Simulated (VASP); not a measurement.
Runs of VASP 6.6.1 on SrB. The structure is that of space group Pm-3m (No. 221), or close to it. The cells are those of the table. The cell was generated, and may not be a known phase.

```csv
task,cell,k mesh,gap on the mesh (eV),pressure (GPa),relaxed volume (Å³/atom)
relaxation of cell and atoms,"relaxed from a = 3.368 Å, 2 atoms",6 × 6 × 6,none,0.0,(a)
single point,"a = 3.501 Å, 2 atoms",16 × 16 × 16,none,0.2,-
single point,"a = 3.512 Å, 2 atoms",6 × 6 × 6,none,0.1,-
relaxation of cell and atoms,"relaxed from a = 3.512 Å, 2 atoms",16 × 16 × 16,none,0.0,21.56
```

Alike in all rows: level PBE; potentials or basis VASP PAW PBE potentials, release 64 (Sr_sv, B); no spin polarisation; cutoff (eV) 500; smearing gaussian 0.1 eV.

**Question.** Fill in the values left out.

**Answer.** (a) 21.71.

Caveats: an odd number of electrons without spin polarisation forces a metal; a magnetic or distorted state may lie lower.

A k mesh can miss the band edges, and the runs leave out spin-orbit coupling on Sr.

A gap of «none» marks levels without a gap at the run's occupations.

Wall time of the runs with 2 atoms in the input: PBE single point (2 runs), 19 to 69 s each; PBE cell relaxation (2 runs), 23 to 86 s each. They ran on one MPI rank of Intel Xeon (Emerald Rapids) or Intel Xeon 8481C. This isn't a like-for-like benchmark. The hosts were shared with other jobs, which can slow a run.
